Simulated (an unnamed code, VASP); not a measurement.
## One calculation of SnSe, two programs

```
CELL_PARAMETERS angstrom
0.00000 3.36398 3.36398
3.36398 0.00000 3.36398
3.36398 3.36398 0.00000
ATOMIC_POSITIONS crystal
Sn 0.00000 0.00000 0.00000
Se 0.25000 0.25000 0.25000
```

Alike in both runs: task single point; functional PBE-based screened hybrid with a share of 0.75 of exact exchange and HFSCREEN = 0.5; k mesh 4 × 4 × 4; occupations fermi-dirac, width 0.02 eV; no spin polarisation.

```csv
,VASP,unnamed code
version,VASP 6.6.1,unnamed code
potentials or method,"VASP PAW PBE potentials, release 64 (Sn_d, Se)",plane waves
plane-wave cutoff (eV),520,420
valence electrons in the cell,20,30
```

The unnamed code gave:

| Property | Result |
| --- | --- |
| pressure (GPa) | -0.4 |

Task: What did VASP give for the same quantities?

Result: Pressure (GPa): -0.5.

VASP's potentials were made for PBE, not for PBE-based screened hybrid. With one functional, cell and mesh, what is left measures potentials, basis and numerics. VASP's potentials hold 20 valence electrons a cell and the unnamed code's 30, so a difference there can come from the potentials and not from the codes. The unnamed code's warnings: stress exchange threshold loose, stress scf threshold loose.

Time and hardware:

- unnamed code: 18 s of wall time on 4 threads of an Arm Neoverse N1, started by `dft run input.yaml --threads 4 --pin off --max-ram 3686MiB --backend cpu --events-out ev --progress --plain --runs-dir out`.

Each run was timed once on a shared host, so it is rough. A time includes anything else that the run computed. The unnamed code was a development build. These times show the scale of the cost.
